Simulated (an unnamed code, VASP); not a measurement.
**Ir in VASP and in the unnamed code**

File POSCAR:

```
Ir
1.0
    2.7513778946      0.0000000000      0.0000000000
   -1.3756889473      2.3827631521      0.0000000000
    0.0000000000      0.0000000000      4.4622900000
Ir
2
Direct
    0.5975404375      0.5221897036      0.7500000000
    0.3333333333      0.6666666667      0.2500000000
```

File INCAR.step1:

```
SYSTEM = Ir
ALGO = Normal ; EDIFF = 1E-4
ENCUT = 520 ; GGA = PE
ISMEAR = 0 ; LASPH = .True.
LCHARG = .False. ; LREAL = .False.
LWAVE = .True. ; NBANDS = 16
NELM = 80 ; PREC = Accurate
SIGMA = 0.15
```

File INCAR.step2:

```
SYSTEM = Ir
ALGO = Normal ; EDIFF = 1E-6
ENCUT = 520 ; ISIF = 2
ISMEAR = 0 ; ISTART = 1
LASPH = .True. ; LCHARG = .True.
LELF = .True. ; LMIXTAU = .True.
LREAL = .False. ; LVHAR = .True.
LWAVE = .False. ; METAGGA = R2SCAN
NBANDS = 16 ; NELM = 80
PREC = Accurate ; SIGMA = 0.15
```

The input KPOINTS:

```
k-points
0
Gamma
  18 18 12
  0 0 0
```

Input for the unnamed code:

```yaml
crystal:
  lattice:
    - [2.7513778946, 0.0, 0.0]
    - [-1.3756889473, 2.3827631521, 0.0]
    - [0.0, 0.0, 4.46229]
  atoms:
    - { symbol: Ir, position: [0.5975404375, 0.5221897036, 0.75] }
    - { symbol: Ir, position: [0.3333333333, 0.6666666667, 0.25] }
basis:
  ecutwfc: 500
kpoints:
  mp_grid: { grid: [18, 18, 12] }
hamiltonian:
  xc: r2scan
scf:
  occupations: { method: gaussian, width: 0.15 }
output:
  forces: true
  stress: true
  eigenvalues: true
```

Alike in both runs: task single point; functional r2SCAN; k mesh 18 × 18 × 12; occupations gaussian, width 0.15 eV; no spin polarisation.

|  | VASP | unnamed code |
| --- | --- | --- |
| version | VASP 6.6.1 | unnamed code |
| potentials or method | VASP PAW PBE potentials, release 64 (Ir) | scalar-relativistic, plane waves, PAW |
| plane-wave cutoff (eV) | 520 | 500 |
| valence electrons in the cell | 18 | 34 |

```csv
,VASP,unnamed code,unnamed code less VASP
gap on the k mesh at the Fermi level (eV),none,none,-
pressure (GPa),10.1,7.8,-2.33
"traceless stress, the component that is largest in VASP (GPa)",26.48,25.88,-0.594
rms of the force components (eV/Å),1.122,1.103,-0.0192
```

VASP's potentials were made for PBE, not for r2SCAN. Atom by atom the forces differ by 0.024 eV/Å (rms over components). A gap of «none» marks a metal or a gap that the smearing closes. VASP's potentials hold 18 valence electrons a cell and the unnamed code's 34, so a difference there can come from the potentials and not from the codes.

Spin-orbit coupling is off throughout.

How long it took:

- unnamed code: 57 s of wall time on 1 thread of an AMD EPYC 7R43 (Zen 3), started by `dft run input.yaml --threads 1 --pin off --max-ram 2560MiB --backend cpu --events-out ev --progress --plain --runs-dir out`.

Each time is that of a single run on a shared host, so it is rough. A run may also have computed things that aren't shown. The unnamed code was a development build. These times show the scale of the cost.
